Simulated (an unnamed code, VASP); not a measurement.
MgSe in VASP and in the unnamed code

```xyz
2
Lattice="0.0000 2.9684 2.9684 2.9684 0.0000 2.9684 2.9684 2.9684 0.0000" Properties=species:S:1:pos:R:3 pbc="T T T"
Mg    0.0000    0.0000    0.0000
Se    1.4842    1.4842    1.4842
```

Alike in both runs: functional PBEsol; k mesh 8 × 8 × 8; occupations gaussian, width 0.02 eV; no spin polarisation.

The unnamed code relaxed the structure, and its values are those at the end. VASP's run is a single point on that final structure, the one shown.

```csv
,VASP,unnamed code
version,VASP 6.6.1,unnamed code
potentials or method,"VASP PAW PBE potentials, release 64 (Mg, Se), cutoff 600 eV","scalar-relativistic, plane waves, PAW"
valence electrons in the cell,8,26
```

```tsv
	VASP	unnamed code	unnamed code less VASP
gap on the k mesh at the Fermi level (eV)	2.52	2.52	-0.003
least direct gap on the mesh (eV)	2.52	2.52	-0.003
pressure (GPa)	0.0	0.0	0.00
```

VASP's potentials were made for PBE, not for PBEsol, and the unnamed code warns of the same on its side. VASP's potentials hold 8 valence electrons a cell and the unnamed code's 26, so a difference there can come from the potentials and not from the codes.

Run times:

|  | VASP | unnamed code |
| --- | --- | --- |
| wall time | not given | 4.5 s |
| run on | 1 core | 4 threads |
| processor | Intel Xeon 6975P-C | Intel Xeon Platinum 8488C (Sapphire Rapids) |
| launch command | `mpirun -np 1 vasp_std > vasp.out` | `dft run input.yaml --threads 4 --pin off --max-ram 10240MiB --backend cpu --events-out ev --progress --plain --runs-dir out` |

Each run was timed once on a shared host, so it is rough. The unnamed code's time covers its whole relaxation, of 4 steps. The unnamed code was a development build.
